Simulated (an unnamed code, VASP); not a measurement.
Two plane-wave programs on Zr4H

```
Zr H
1.0
    -2.91360    2.91360    2.91360
     2.91360   -2.91360    2.91360
     2.91360    2.91360   -2.91360
Zr H
4 1
Direct
  0.00000 0.00000 0.50000
  0.00000 0.50000 0.00000
  0.50000 0.00000 0.00000
  0.50000 0.50000 0.50000
  0.00000 0.00000 0.00000
```

Change from the starting cell: species swapped into the MnGa4 type (Im-3m, No. 229).

Alike in both runs: functional PBE; k mesh 6 × 6 × 6; occupations gaussian, width 0.1 eV; no spin polarisation.

The unnamed code relaxed the structure, and its values are those at the end. VASP's run is a single point on that final structure, the one shown.

```csv
,VASP,unnamed code
version,VASP 6.6.1,unnamed code
potentials or method,"VASP PAW PBE potentials, release 64 (Zr_sv, H)","scalar-relativistic, plane waves, PAW"
plane-wave cutoff (eV),520,420
valence electrons in the cell,49,49
```

```tsv
	VASP	unnamed code	unnamed code less VASP
gap on the k mesh at the Fermi level (eV)	none	none	-
pressure (GPa)	0.2	0.1	-0.04
```

A gap of «none» marks a metal or a gap that the smearing closes.

Run times:

|  | unnamed code | VASP |
| --- | --- | --- |
| wall time | 14 s | not given |
| run on | 1 thread | 1 core |
| processor | Arm Neoverse V1 | Intel Xeon 6975P-C (Granite Rapids) |
| launch command | `dft run input.yaml --threads 1 --pin off --max-ram 2560MiB --backend cpu --events-out ev --progress --plain --runs-dir out` | `mpirun -np 1 vasp_std > vasp.out` |

Each run was timed once on a shared host, so it is rough. The unnamed code's time covers its whole relaxation, of 6 steps. The unnamed code was a development build.
